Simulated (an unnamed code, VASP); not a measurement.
## One calculation of MgSe, two programs

```xyz
2
Lattice="0.0144 2.9839 2.9465 2.9839 0.0144 2.9465 2.9983 2.9983 0.0000" Properties=species:S:1:pos:R:3 pbc="T T T"
Mg    0.0000    0.0000    0.0058
Se    1.4991    1.4991    1.4674
```

Change from the starting cell: strained cell.

Alike in both runs: functional PBEsol; k mesh 6 × 6 × 6; occupations gaussian, width 0.02 eV; no spin polarisation.

The unnamed code relaxed the structure, and its values are those at the end. VASP's run is a single point on that final structure, the one shown.

|  | VASP | unnamed code |
| --- | --- | --- |
| version | VASP 6.6.1 | unnamed code |
| potentials or method | VASP PAW PBE potentials, release 64 (Mg, Se) | scalar-relativistic, plane waves, PAW |
| plane-wave cutoff (eV) | 600 | 420 |
| valence electrons in the cell | 8 | 26 |

The unnamed code gave:

```
gap on the k mesh at the Fermi level (eV) : 2.48
least direct gap on the mesh (eV)         : 2.48
pressure (GPa)                            : -0.1
```

Problem. What did VASP give for the same quantities?

Solution. gap on the k mesh at the Fermi level (eV): 2.49; least direct gap on the mesh (eV): 2.49; pressure (GPa): -0.1.

VASP's potentials were made for PBE, not for PBEsol. The functional is the same, so the differences come from potentials, cutoffs and numerics. VASP's potentials hold 8 valence electrons a cell and the unnamed code's 26, so a difference there can come from the potentials and not from the codes. The unnamed code's warnings: stress scf threshold loose.

Run times:

- unnamed code: 3.6 s of wall time on 4 threads of an Arm Neoverse N1, started by `dft run input.yaml --threads 4 --pin off --max-ram 8192MiB --backend cpu --events-out ev --progress --plain --runs-dir out`.

Each run was timed once on a shared host, so it is rough. The unnamed code's time covers its whole relaxation, of 2 steps. The unnamed code was a development build. These times show the scale of the cost.
